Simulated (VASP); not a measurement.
# LiZn12 (a cell with a defect) in VASP: single point with PBE

Aim: the single point of LiZn12 (a cell with a defect) with PBE.

All numbers are computed with VASP 6.6.1; they aren't measurements. Logs are shortened: lines on timing, memory, paths and dates and some standing lists are left out, and cuts for length are marked.

### Step 1. The cell of the first run

The cell holds a defect, 13 atoms: a = 5.320 Å, b = 7.980 Å, c = 4.937 Å, α = 90.00°, β = 90.00°, γ = 120.00°.

### Step 2. Single point, PBE

INCAR reads:

```
ALGO = Normal ; EDIFF = 1E-6
ENCUT = 520 ; GGA = PE
ISIF = 2 ; ISMEAR = -1
LASPH = T ; LCHARG = F
LREAL = F ; LUSENCCL = F
LWAVE = F ; NBANDS = 86
NELM = 100 ; PREC = Accurate
SIGMA = 0.05
```

KPOINTS reads:

```
k-points
0
Gamma
  2 2 2
```

POSCAR reads:

```
LiZn12
1.0
    5.3200000000      0.0000000000      0.0000000000
   -3.9900000000      6.9108830000      0.0000000000
    0.0000000000      0.0000000000      4.9369600000
Zn Li
12 1
Direct
   -0.0882309076      0.0055907803     -0.0532054344
    0.1472903730      0.1590147573      0.4077383179
   -0.0202972796      0.3957149873      0.0926841251
    0.2153476709      0.5492842484      0.5538697592
   -0.1690877326      0.6281592339     -0.2162189075
    0.2970799060      0.9291480551      0.7170550569
    0.5213088634      0.0838661695      0.1706714968
    0.7577931058      0.2360071673      0.6314501373
    0.3722935305      0.3176497254     -0.1307260772
    0.6068680579      0.4703534508      0.3311143451
    0.4475749054      0.6963511388      0.0246395267
    0.6784174650      0.8581408883      0.4764026317
    1.0633222420      0.7771618975      0.2510223223
```

Potentials or basis: VASP PAW PBE potentials, release 64 (Zn, Li_sv).

Run with:

```
$ cat potpaw_PBE.64/Zn/POTCAR potpaw_PBE.64/Li_sv/POTCAR > POTCAR
$ mpirun -np 1 vasp_std > vasp.out
```

OUTCAR:

```text
EDIFF = 1E-6
   ENCUT = 520
   GGA = PE
   ISIF = 2
   ISMEAR = -1
   LASPH = T
   LREAL = F
   NELM = 100
   PREC = Accurate

 ion  position               nearest neighbor table
   1  0.912  0.006  0.947-  11 2.50   9 2.50   2 2.59  12 2.62   6 2.67   7 2.69  13 2.77   8 2.83
                            12 2.88   5 2.93   2 2.94   3 3.04
   2  0.147  0.159  0.408-  12 2.47  10 2.49   9 2.59   1 2.59   7 2.62   8 2.68   6 2.79   3 2.91
                             9 2.93   1 2.94   4 3.04
   3  0.980  0.396  0.093-  11 2.47   7 2.49   8 2.59   4 2.59  10 2.62   9 2.70   5 2.80   2 2.91
                             8 2.93   4 2.93   1 3.04
   4  0.215  0.549  0.554-  12 2.49   8 2.50   3 2.59  11 2.62   5 2.67  10 2.69  13 2.77   9 2.84
                            11 2.88   3 2.93   6 2.95   2 3.04
   5  0.831  0.628  0.784-   6 2.46   9 2.50  10 2.55  13 2.61  11 2.64   4 2.67  12 2.80   3 2.80
                             1 2.93  10 2.97
   6  0.297  0.929  0.717-   5 2.46   8 2.49   7 2.55  13 2.61  12 2.65   1 2.67   2 2.79  11 2.81
                             4 2.95   7 2.96   9 3.02
   7  0.521  0.084  0.171-  13 2.47   3 2.49   6 2.55   8 2.59   2 2.62   1 2.69  12 2.78   9 2.79
                             8 2.94   6 2.96  10 2.99  11 3.00
   8  0.758  0.236  0.631-   6 2.49   4 2.50   3 2.59   7 2.59   2 2.68   9 2.71  10 2.80   1 2.83
                            12 2.93   3 2.93   7 2.94
   9  0.372  0.318  0.869-   5 2.50   1 2.50   2 2.59  10 2.59   3 2.70   8 2.71   7 2.79   4 2.84
                            10 2.93   2 2.93  11 2.94   6 3.02
  10  0.607  0.470  0.331-  13 2.47   2 2.49   5 2.55   9 2.59   3 2.62   4 2.69  11 2.79   8 2.80
                             9 2.93   5 2.97   7 2.99  12 3.01
  11  0.448  0.696  0.025-   3 2.47   1 2.50  12 2.56   4 2.62   5 2.64  13 2.68  10 2.79   6 2.81
                             4 2.88   9 2.94  12 2.99   7 3.00
  12  0.678  0.858  0.476-   2 2.47   4 2.49  11 2.56   1 2.62   6 2.65  13 2.68   7 2.78   5 2.80
                             1 2.88   8 2.93  11 2.99  10 3.01
  13  0.063  0.777  0.251-  10 2.47   7 2.47   5 2.61   6 2.61  11 2.68  12 2.68   4 2.77   1 2.77

  LATTYP: Found a simple monoclinic cell.
 ALAT       =     5.3200000000
 B/A-ratio  =     0.9280000000
 C/A-ratio  =     1.3228757068
 COS(beta)  =    -0.1889822292

  Lattice vectors:

 A1 = (   5.3200000000,   0.0000000000,   0.0000000000)
 A2 = (   0.0000000000,   0.0000000000,   4.9369600000)
 A3 = (  -1.3300000000,  -6.9108830000,   0.0000000000)

Analysis of symmetry for initial positions (statically):
=====================================================================
 Subroutine PRICEL returns:
 Original cell was already a primitive cell.

 Routine SETGRP: Setting up the symmetry group for a
 simple monoclinic supercell.

[... 140 lines left out ...]
   IALGO  =     38    algorithm
   IMIX   =      4    mixing-type and parameters
     AMIX     =   0.40;   BMIX     =  1.00
     AMIX_MAG =   1.60;   BMIX_MAG =  1.00
  volume/ion in A,a.u.               =      13.96        94.22
  Fermi-wavevector in a.u.,A,eV,Ry     =   1.525969  2.883663 31.682269  2.328581
  Thomas-Fermi vector in A             =   2.634067
   LORBIT       =      0    0 simple, 1 ext, 2 COOP (PROOUT), +10 PAW based schemes
   GGA     = PE    functional components
   LHFCALC =     F    Hartree Fock is set to
   AEXX    =    0.0000 exact exchange contribution
   IVDW    =     0    specifies the selected vdW correction
   LEPSILON=     F    determine dielectric tensor
   LRPA    =     F    only Hartree local field effects (RPA)
 non-spin polarized calculation
  energy-cutoff  :      520.00
  volume of cell :      181.51
 maximum number of plane-waves:      4912
 NGX is ok and might be reduce to    40
   NGX = 19   NGY = 29   NGZ = 19

 number of electron     146.9999992 magnetization

 Free energy of the ion-electron system (eV)
  ---------------------------------------------------
  ext. energy  EPLUGINS =         0.00000000
  ---------------------------------------------------
  free energy    TOTEN  =       -15.53710999 eV

  energy without entropy =      -15.50905739  energy(sigma->0) =      -15.52308369

 E-fermi :   3.3638     XC(G=0): -11.7171

 val. band max:        3.3484343607   @ k =   0.5000   0.0000   0.0000
 cond. band min:       3.4102917303   @ k =   0.5000   0.5000   0.0000
 fundamental gap:      0.0618573696
 Fermi energy:         3.3637951258

 k-point     1 :       0.0000    0.0000    0.0000
  band No.  band energies     occupation
      1     -42.6136      2.00000
      2      -7.1801      2.00000
      3      -5.0174      2.00000
      4      -4.9831      2.00000
      5      -4.9665      2.00000
      6      -4.9348      2.00000
[... 693 lines left out ...]
     84       8.7921      0.00000
     85       9.1030      0.00000
 [bands above 85 left out]

------------------------ aborting loop because EDIFF is reached ----------------------------------------

  FORCE on cell =-STRESS in cart. coord.  units (eV):
  Direction    XX          YY          ZZ          XY          YZ          ZX
  --------------------------------------------------------------------------------------
  -------------------------------------------------------------------------------------
  Total        3.6872173      9.0512334     13.1293286      4.5526855      0.0460202      1.1424082
  in kB       32.5465185     79.8938895    115.8906289     40.1858769      0.4062137     10.0838667
  external PRESSURE =      76.1103457 kB  Pullay stress =       0.0000000 kB

 VOLUME and BASIS-vectors are now :
 -----------------------------------------------------------------------------
  energy-cutoff  :      520.00
  volume of cell :      181.51
      direct lattice vectors                 reciprocal lattice vectors
     5.320000000  0.000000000  0.000000000     0.187969925  0.108524482 -0.000000000
    -3.990000000  6.910883000  0.000000000     0.000000000  0.144699310  0.000000000
     0.000000000  0.000000000  4.936960000     0.000000000 -0.000000000  0.202553798

 POSITION                                       TOTAL-FORCE (eV/Angst)
 -----------------------------------------------------------------------------------
      4.82830      0.03864      4.67429        -0.005169     -0.021574     -0.002926
      0.14912      1.09893      2.01299         0.004376     -0.028436      0.015081
      3.63312      2.73474      0.45758         0.007687      0.034269     -0.029865
     -1.04599      3.79604      2.73443         0.004503      0.009281      0.012599
      1.91410      4.34113      3.86950        -0.008317     -0.006582      0.020799
     -2.12684      6.42123      3.54007         0.004033     -0.034720     -0.025251
      2.43874      0.57959      0.84260        -0.030973     -0.061171      0.024861
      3.08979      1.63102      3.11744         0.020685     -0.006611      0.017456
      0.71318      2.19524      4.29157        -0.025234      0.037644     -0.005387
      1.35183      3.25056      1.63470         0.014382      0.058882     -0.020463
     -0.39734      4.81240      0.12164         0.014847      0.010706      0.043003
      0.18520      5.93051      2.35198        -0.003698      0.002504     -0.047853
     -2.76400      5.37087      1.23929         0.002877      0.005810     -0.002056
 -----------------------------------------------------------------------------------
    total drift:                                0.001016     -0.001137      0.000807

  FREE ENERGIE OF THE ION-ELECTRON SYSTEM (eV)
  ---------------------------------------------------
  free  energy   TOTEN  =       -15.5371099924 eV

  energy  without entropy=      -15.5090573908  energy(sigma->0) =      -15.52308369
```

stdout:

```text
Offloading initialized ...    1 GPUs detected
 POSCAR found type information on POSCAR ZnLi
 POSCAR found :  2 types and      13 ions
 scaLAPACK will be used selectively (only on CPU)
 LDA part: xc-table for (Slater+PW92), standard interpolation
 POSCAR, INCAR and KPOINTS ok, starting setup
 FFT: planning ... GRIDC
 FFT: planning ... GRID_SOFT
 FFT: planning ... GRID
 WAVECAR not read
 entering main loop
```

Wall time 31 s (1 × NVIDIA H100 80GB with 1 thread of AMD EPYC 7R13 (Zen 3), shared host); peak memory 1.3 GiB.

What came out:

```
Free energy            : -15.5371 eV
Largest force          : 0.073 eV/Å
Band gap on the k mesh : zero (an odd number of electrons rules out a gap without spin polarisation)
```

Forces on the atoms (eV/Å):
```
Zn  -0.005 -0.022 -0.003
Zn   0.004 -0.028  0.015
Zn   0.008  0.034 -0.030
Zn   0.005  0.009  0.013
Zn  -0.008 -0.007  0.021
Zn   0.004 -0.035 -0.025
Zn  -0.031 -0.061  0.025
Zn   0.021 -0.007  0.017
Zn  -0.025  0.038 -0.005
Zn   0.014  0.059 -0.020
Zn   0.015  0.011  0.043
Zn  -0.004  0.003 -0.048
Li   0.003  0.006 -0.002
```

Levels at points of the mesh, in eV from the Fermi level:
| k point | band 71 | band 72 | band 73 | band 74 | band 75 | band 76 |
| --- | --- | --- | --- | --- | --- | --- |
| (0.00, 0.00, 0.00) | -0.52 | -0.34 | -0.17 | -0.13 | 0.76 | 0.94 |
| (0.50, 0.00, 0.00) | -1.68 | -1.52 | -0.64 | -0.48 | -0.02 | 0.06 |
| (0.00, 0.50, 0.00) | -2.50 | -2.39 | -1.29 | 0.53 | 0.69 | 2.01 |
| (0.50, 0.50, 0.00) | -1.04 | 0.05 | 0.33 | 0.44 | 0.48 | 1.80 |
| (0.00, 0.00, 0.50) | -2.15 | -2.11 | -1.03 | -1.03 | 0.50 | 2.07 |
| (0.50, 0.00, 0.50) | -0.95 | -0.77 | 0.62 | 1.31 | 1.53 | 1.83 |
| (0.00, 0.50, 0.50) | -1.32 | -1.19 | -1.12 | -0.87 | -0.80 | -0.49 |
| (0.50, 0.50, 0.50) | -2.85 | -2.67 | -1.92 | 3.18 | 4.21 | 4.32 |

Caveat: the k points lie up to 0.64 Å⁻¹ apart, too coarse for converged energies and pressures of a metal; the cutoff is under 1.25 times the usual one of these potentials, so pressure, stress and relaxed cells hold a basis-set (Pulay) error.

The gap in the log of VASP goes by the Fermi energy; the results here count the filled bands.